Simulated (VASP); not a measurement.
# Rb4O (I-43m) in VASP: further runs, part 3 of 3

VASP 6.6.1. The steps go on from the part before.

## 5. Single point, PBE (70.30 Å³/atom)

This run uses another cell than the first one, of 70.30 Å³/atom.

INCAR reads:

```
  ALGO = Normal
  EDIFF = 1E-6
  ENCUT = 520
  GGA = PE
  ISIF = 2
  ISMEAR = 0
  LASPH = T
  LCHARG = T
  LELF = T
  LREAL = F
  LVHAR = T
  LWAVE = F
  NBANDS = 29
  NELM = 80
  PREC = Accurate
  SIGMA = 0.1
```

KPOINTS reads:

```
k-points
0
Gamma
  6 6 6
```

POSCAR reads:

```
Rb4O
1.0
   -4.4457766130      4.4457766130      4.4457766130
    4.4457766130     -4.4457766130      4.4457766130
    4.4457766130      4.4457766130     -4.4457766130
Rb O
4 1
Direct
    0.0000000000      0.6679876554      0.0000000000
    0.3320123446      0.3320123446      0.3320123446
    0.0000000000      0.0000000000      0.6679876554
    0.6679876554      0.0000000000      0.0000000000
    0.0000000000      0.0000000000      0.0000000000
```

Run with:

```bash
$ cat potpaw_PBE.64/Rb_sv/POTCAR potpaw_PBE.64/O/POTCAR > POTCAR
$ mpirun -np 1 vasp_std > vasp.out
```

Wall time 3.8 min (1 thread of Intel Xeon Platinum 8488C (Sapphire Rapids), shared host); peak memory 0.55 GiB.

The run converged. Its results:

```yaml
Free_energy: -11.4548 eV
Pressure: 0.0 GPa
Largest_force: 0.024 eV/Å
Band_gap_on_the_k_mesh: zero (bands 21 and 22 overlap by 0.73 eV)
```

Forces in eV/Å, atoms in the order of the input:
```
Rb  -0.014  0.014 -0.014
Rb   0.014  0.014  0.014
Rb  -0.014 -0.014  0.014
Rb   0.014 -0.014 -0.014
O    0.000  0.000  0.000
```

Levels at points of the mesh, in eV from the Fermi level:
| k point | band 19 | band 20 | band 21 | band 22 | band 23 | band 24 |
| --- | --- | --- | --- | --- | --- | --- |
| (0.00, 0.00, 0.00) | -1.39 | -1.39 | -1.38 | 1.59 | 1.59 | 2.08 |
| (0.50, 0.00, 0.00) | -1.48 | -1.40 | -0.22 | -0.20 | 1.08 | 1.54 |
| (0.50, 0.50, 0.50) | -1.57 | -1.57 | 0.53 | 0.53 | 0.82 | 0.82 |

## 6. Single point, PBE (72.34 Å³/atom)

This run uses another cell than the first one, of 72.34 Å³/atom.

INCAR reads:

```
SYSTEM = Rb4O
PREC = Accurate ; ENCUT = 520
EDIFF = 1E-6 ; ISMEAR = 0
SIGMA = 0.1 ; LREAL = .FALSE.
LASPH = .TRUE. ; NELM = 100
ALGO = Normal ; ISIF = 2
LWAVE = .FALSE. ; LCHARG = .TRUE.
GGA = PE ; LELF = .TRUE.
LVHAR = .TRUE. ; NBANDS = 29
```

KPOINTS reads:

```
Automatic mesh
0
G
  6 6 6
  0 0 0
```

POSCAR reads:

```
Rb4O
1.0
   -4.4885270876      4.4885270876      4.4885270876
    4.4885270876     -4.4885270876      4.4885270876
    4.4885270876      4.4885270876     -4.4885270876
Rb O
4 1
Direct
    0.0000000000      0.6710316214      0.0000000000
    0.3289683786      0.3289683786      0.3289683786
    0.0000000000      0.0000000000      0.6710316214
    0.6710316214      0.0000000000      0.0000000000
    0.0000000000      0.0000000000      0.0000000000
```

Potentials or basis: VASP PAW PBE potentials, release 64 (Rb_sv, O).

Run with:

```bash
$ cat potpaw_PBE.64/Rb_sv/POTCAR potpaw_PBE.64/O/POTCAR > POTCAR
$ mpirun -np 1 vasp_std > vasp.out
```

Wall time 4.1 min (1 thread of Intel Xeon Platinum 8488C (Sapphire Rapids), shared host); peak memory 0.55 GiB.

The run converged. Its results:

| Property | Result |
| --- | --- |
| Free energy | -11.4517 eV |
| Pressure | 0.0 GPa |
| Largest force | 0.024 eV/Å |
| Band gap on the k mesh | zero (bands 21 and 22 overlap by 0.73 eV) |

Forces on the atoms (eV/Å):
```
Rb  -0.014  0.014 -0.014
Rb   0.014  0.014  0.014
Rb  -0.014 -0.014  0.014
Rb   0.014 -0.014 -0.014
O    0.000  0.000  0.000
```

Levels at points of the mesh, in eV from the Fermi level:
| k point | band 17 | band 18 | band 19 | band 20 | band 21 | band 22 | band 23 | band 24 | band 25 | band 26 |
| --- | --- | --- | --- | --- | --- | --- | --- | --- | --- | --- |
| (0.00, 0.00, 0.00) | -11.62 | -1.39 | -1.39 | -1.39 | -1.35 | 1.60 | 1.60 | 2.05 | 2.05 | 2.05 |
| (0.50, 0.00, 0.00) | -11.63 | -1.58 | -1.48 | -1.40 | -0.21 | -0.21 | 1.08 | 1.51 | 1.81 | 2.00 |
| (0.50, 0.50, 0.50) | -11.64 | -1.56 | -1.56 | -1.56 | 0.52 | 0.52 | 0.80 | 0.80 | 0.80 | 1.36 |

## 7. Single point, PBE (75.07 Å³/atom)

This run uses another cell than the first one, of 75.07 Å³/atom.

INCAR reads:

```
  ALGO = Normal
  EDIFF = 1E-6
  ENCUT = 520
  GGA = PE
  ISIF = 2
  ISMEAR = 0
  LASPH = T
  LCHARG = T
  LELF = T
  LREAL = F
  LVHAR = T
  LWAVE = F
  NBANDS = 29
  NELM = 100
  PREC = Accurate
  SIGMA = 0.1
```

KPOINTS reads:

```
k-points
0
Gamma
  6 6 6
```

POSCAR reads:

```
Rb4O
1.0
   -4.5442908900      4.5442908900      4.5442908900
    4.5442908900     -4.5442908900      4.5442908900
    4.5442908900      4.5442908900     -4.5442908900
Rb O
4 1
Direct
    0.0000000000      0.6748767045      0.0000000000
    0.3251232955      0.3251232955      0.3251232955
    0.0000000000      0.0000000000      0.6748767045
    0.6748767045      0.0000000000      0.0000000000
    0.0000000000      0.0000000000      0.0000000000
```

Potentials or basis: VASP PAW PBE potentials, release 64 (Rb_sv, O).

Run with:

```bash
$ cat potpaw_PBE.64/Rb_sv/POTCAR potpaw_PBE.64/O/POTCAR > POTCAR
$ mpirun -np 1 vasp_std > vasp.out
```

OUTCAR:

```text
EDIFF = 1E-6
   ENCUT = 520
   GGA = PE
   ISIF = 2
   ISMEAR = 0
   LASPH = T
   LREAL = F
   NELM = 100
   PREC = Accurate

 ion  position               nearest neighbor table
   1  0.000  0.675  0.000-   5 2.56   3 4.18   4 4.18   2 4.18   4 5.07   3 5.07   2 5.07   3 5.07
                             4 5.07   2 5.07
   2  0.325  0.325  0.325-   5 2.56   3 4.18   1 4.18   4 4.18   3 5.07   4 5.07   3 5.07   1 5.07
                             4 5.07   1 5.07
   3  0.000  0.000  0.675-   5 2.56   1 4.18   4 4.18   2 4.18   2 5.07   4 5.07   1 5.07   1 5.07
                             4 5.07   2 5.07
   4  0.675  0.000  0.000-   5 2.56   1 4.18   3 4.18   2 4.18   2 5.07   3 5.07   1 5.07   2 5.07
                             1 5.07   3 5.07
   5  0.000  0.000  0.000-   1 2.56   2 2.56   3 2.56   4 2.56

  LATTYP: Found a body centered cubic cell.
 ALAT       =     9.0885817800

  Lattice vectors:

 A1 = (  -4.5442908900,   4.5442908900,   4.5442908900)
 A2 = (   4.5442908900,  -4.5442908900,   4.5442908900)
 A3 = (   4.5442908900,   4.5442908900,  -4.5442908900)

[... 171 lines left out ...]

 E-fermi :  -0.1710     XC(G=0):  -5.2627

 val. band max:       -0.2158437091   @ k =   0.3333   0.1667   0.1667
 cond. band min:      -0.1547233204   @ k =   0.3333   0.1667   0.1667
 fundamental gap:      0.0611203887
 Fermi energy:        -0.1710406583

 k-point     1 :       0.0000    0.0000    0.0000
  band No.  band energies     occupation
      1     -28.3242      2.00000
      2     -28.3003      2.00000
      3     -28.3003      2.00000
      4     -28.3003      2.00000
      5     -16.2026      2.00000
      6     -12.5644      2.00000
[... 501 lines left out ...]
     28       2.7387      0.00000
     29       2.7387      0.00000

------------------------ aborting loop because EDIFF is reached ----------------------------------------

  FORCE on cell =-STRESS in cart. coord.  units (eV):
  Direction    XX          YY          ZZ          XY          YZ          ZX
  --------------------------------------------------------------------------------------
  -------------------------------------------------------------------------------------
  Total       -0.2289568     -0.2289568     -0.2289568      0.0000000     -0.0000000      0.0000000
  in kB       -0.9772500     -0.9772500     -0.9772500      0.0000000     -0.0000000      0.0000000
  external PRESSURE =      -0.9772500 kB  Pullay stress =       0.0000000 kB

 VOLUME and BASIS-vectors are now :
 -----------------------------------------------------------------------------
  energy-cutoff  :      520.00
  volume of cell :      375.37
      direct lattice vectors                 reciprocal lattice vectors
    -4.544290890  4.544290890  4.544290890     0.000000000  0.110028168  0.110028168
     4.544290890 -4.544290890  4.544290890     0.110028168  0.000000000  0.110028168
     4.544290890  4.544290890 -4.544290890     0.110028168  0.110028168  0.000000000

 POSITION                                       TOTAL-FORCE (eV/Angst)
 -----------------------------------------------------------------------------------
      3.06684     -3.06684      3.06684        -0.012910      0.012910     -0.012910
      1.47745      1.47745      1.47745         0.012910      0.012910      0.012910
      3.06684      3.06684     -3.06684        -0.012910     -0.012910      0.012910
     -3.06684      3.06684      3.06684         0.012910     -0.012910     -0.012910
      0.00000      0.00000      0.00000         0.000000     -0.000000     -0.000000
 -----------------------------------------------------------------------------------
    total drift:                               -0.000000     -0.000000     -0.000000

  FREE ENERGIE OF THE ION-ELECTRON SYSTEM (eV)
  ---------------------------------------------------
  free  energy   TOTEN  =       -11.4437781240 eV

  energy  without entropy=      -11.4311123641  energy(sigma->0) =      -11.43744524
```

stdout:

```text
POSCAR found type information on POSCAR RbO
 POSCAR found :  2 types and       5 ions
 scaLAPACK will be used
 LDA part: xc-table for (Slater+PW92), standard interpolation
 POSCAR, INCAR and KPOINTS ok, starting setup
 FFT: planning ... GRIDC
 FFT: planning ... GRID_SOFT
 FFT: planning ... GRID
 WAVECAR not read
 entering main loop
```

It took 4 min on 1 thread of Intel Xeon Platinum 8488C (Sapphire Rapids), shared host; peak memory 0.57 GiB.

Results:

| Property | Result |
| --- | --- |
| Free energy | -11.4438 eV |
| Pressure | -0.1 GPa |
| Largest force | 0.022 eV/Å |
| Band gap on the k mesh | zero (bands 21 and 22 overlap by 0.72 eV) |

Forces in eV/Å, atoms in the order of the input:
```
Rb  -0.013  0.013 -0.013
Rb   0.013  0.013  0.013
Rb  -0.013 -0.013  0.013
Rb   0.013 -0.013 -0.013
O    0.000  0.000  0.000
```

## 8. Overview

```csv
cell,gap on the mesh (eV),pressure (GPa),largest force (eV/Å)
"a = 7.469 Å, angles 109.5°, 5 atoms, atomic positions A",none,0.2,0.02
"a = 7.548 Å, angles 109.5°, 5 atoms, atomic positions B",none,0.1,0.02
"a = 7.625 Å, angles 109.5°, 5 atoms, atomic positions C",none,0.1,0.03
"a = 7.700 Å, angles 109.5°, 5 atoms, atomic positions D",none,0.0,0.02
"a = 7.774 Å, angles 109.5°, 5 atoms, atomic positions E",none,0.0,0.02
"a = 7.871 Å, angles 109.5°, 5 atoms, atomic positions F",none,-0.1,0.02
```

Alike in all rows: task single point; level PBE; potentials or basis VASP PAW PBE potentials, release 64 (Rb_sv, O); no spin polarisation; k mesh 6 × 6 × 6; cutoff (eV) 520; smearing gaussian 0.1 eV.

Absolute energies hang on the potentials; compare differences alone.

The gap in the log of VASP goes by the Fermi energy; the results here count the filled bands.